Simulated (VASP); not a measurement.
**Ti7SiO15 (a cell with a defect): single point with PBE**

System: Ti7SiO15 (a cell with a defect).

```
Ti Si O
1.0
     4.64354    4.64354    0.00000
    -4.64354    4.64354    0.00000
     0.00000    0.00000    5.92737
Ti Si O
7 1 15
Direct
  0.99944 0.49406 0.04472
  0.50213 0.01224 0.01796
  0.00008 0.99845 0.28885
  0.01176 0.49501 0.54193
  0.49520 0.04495 0.52235
  0.99780 0.99121 0.78897
  0.50920 0.55670 0.74593
  0.51102 0.50654 0.25293
  0.20072 0.49360 0.24943
  0.70378 0.00997 0.22427
  0.99624 0.19936 0.97995
  0.99924 0.78973 0.98885
  0.49907 0.68680 0.02514
  0.29624 0.01220 0.22395
  0.78640 0.49387 0.24114
  0.21051 0.49102 0.74966
  0.69520 0.99703 0.73284
  0.99946 0.20022 0.48931
  0.49871 0.69143 0.46885
  0.00236 0.79198 0.48683
  0.50250 0.31473 0.46066
  0.29910 0.00174 0.73368
  0.79250 0.49793 0.73653
```

```json
{"Program": "VASP 6.6.1", "Task": "single point", "Functional": "PBE", "Potentials or basis": "VASP PAW PBE potentials, release 64 (Ti_sv, Si, O_h)", "Cutoff": "1000 eV", "k mesh": "1 × 1 × 1", "Occupations": "fermi-dirac, width 0.01 eV", "Spin": "no spin polarisation"}
```

```json
{
  "Pressure": "1.3 GPa",
  "Largest force": "0.086 eV/Å"
}
```

Forces in eV/Å, atoms in the order of the input:
```
Ti  -0.019  0.002 -0.061
Ti  -0.015 -0.003 -0.076
Ti   0.019 -0.014 -0.073
Ti  -0.009 -0.021 -0.065
Ti   0.034 -0.044 -0.066
Ti  -0.021  0.003 -0.083
Ti   0.022 -0.027 -0.004
Si  -0.005  0.002 -0.011
O    0.053  0.038  0.042
O    0.009  0.013  0.037
O   -0.015  0.015  0.039
O    0.015 -0.014  0.045
O   -0.023  0.012  0.046
O   -0.014 -0.006  0.028
O   -0.015 -0.017  0.032
O    0.031  0.015  0.047
O    0.023  0.022  0.023
O   -0.011  0.012  0.041
O   -0.024  0.029 -0.041
O    0.016 -0.017  0.042
O   -0.048  0.026 -0.009
O   -0.016 -0.020  0.033
O    0.015 -0.006  0.034
```

Stress tensor (GPa, compression positive):
```
 0.71 -1.29  0.97
-1.29  0.88 -0.14
 0.97 -0.14  2.35
```

Levels at points of the mesh, in eV from the Fermi level:
```tsv
k point	band 87	band 88	band 89	band 90	band 91	band 92
(0.00, 0.00, 0.00)	-2.70	-2.26	-0.39	0.45	0.67	0.72
```

It took 3.6 min on 1 thread of Intel(R) Xeon(R) Platinum 8259CL CPU @ 2.50GHz (Skylake/Cascade Lake) (shared host), peak memory 0.61 GiB.

Caveat: the k points lie up to 1.06 Å⁻¹ apart, too coarse for converged energies, forces and pressures.
